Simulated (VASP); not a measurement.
**H3C8: single point with PBE**

H3C8, a slab with vacuum:

```
CELL_PARAMETERS angstrom
5.04874 0.00000 0.00000
2.52437 4.37234 0.00000
0.00000 0.00000 16.77643
ATOMIC_POSITIONS crystal
H 0.16667 0.16666 0.05961
H 0.66668 0.16666 0.05961
H 0.16667 0.66667 0.05961
H 0.66666 0.66667 0.05961
H 0.04082 0.46888 0.34506
H 0.47176 0.49443 0.34581
C 0.16667 0.16666 0.12518
C 0.66668 0.16666 0.12518
C 0.16667 0.66667 0.12518
C 0.66666 0.66667 0.12518
C 0.83334 0.33332 0.15589
C 0.33334 0.33332 0.15589
C 0.83334 0.83333 0.15589
C 0.33334 0.83333 0.15589
C 0.84121 0.33195 0.25181
C 0.32626 0.33319 0.24535
C 0.84286 0.82791 0.25313
C 0.33513 0.83534 0.25422
C 0.99376 0.00464 0.26785
C 0.50800 0.00188 0.27261
C 0.01622 0.49466 0.27779
C 0.49575 0.50428 0.27639
```

```
Program             : VASP 6.6.1
Task                : single point
Functional          : PBE
Potentials or basis : VASP PAW PBE potentials, release 64 (H, C)
Cutoff              : 520 eV
k mesh              : 2 × 2 × 1
Occupations         : fermi-dirac, width 0.05 eV
Spin                : no spin polarisation
```

The largest force is 3.672 eV/Å and the band gap on the k mesh is zero (bands 35 and 36 overlap by 0.14 eV).

Forces on the atoms (eV/Å):
```
H   -0.023 -0.023 -0.207
H    0.018 -0.018 -0.171
H    0.045  0.026 -0.323
H   -0.017  0.016 -0.375
H   -0.126  0.434 -0.813
H    0.613 -0.022 -1.609
C   -0.067 -0.075  1.290
C    0.033 -0.024  1.737
C   -0.027  0.025  1.247
C    0.036 -0.039  1.585
C    0.267  0.244 -1.178
C   -0.289  0.155 -2.210
C    0.143 -0.314 -1.641
C    0.026  0.329 -1.455
C   -1.516  0.729 -1.020
C    3.386 -1.006  1.002
C   -1.048  1.490 -0.528
C    0.127  1.189 -0.565
C    2.020 -1.143  0.761
C   -1.391 -0.463 -0.186
C   -1.919 -0.227  1.949
C   -0.292 -1.286  2.709
```

Levels at points of the mesh, in eV from the Fermi level:
```csv
k point,band 30,band 31,band 32,band 33,band 34,band 35,band 36,band 37,band 38,band 39
"(0.00, 0.00, 0.00)",-3.78,-3.13,-2.86,-1.68,-1.53,-0.38,-0.12,1.92,2.81,4.00
"(0.50, 0.00, 0.00)",-4.82,-4.00,-3.57,-3.53,-3.12,0.02,0.10,3.23,3.26,4.18
"(0.50, 0.50, 0.00)",-4.96,-3.87,-3.64,-3.39,-3.35,0.00,0.11,3.24,3.26,4.21
"(0.00, 0.50, 0.00)",-4.85,-4.17,-3.47,-3.33,-3.08,-0.25,0.36,3.24,3.26,3.98
```

Run time: 6 min on 1 thread of Intel Xeon 8481C, on a shared host, peak memory 0.48 GiB.

Caveat: the k points lie up to 0.72 Å⁻¹ apart; the atoms stand as in a frame of molecular dynamics; there is no dipole correction, which matters where the two faces differ.
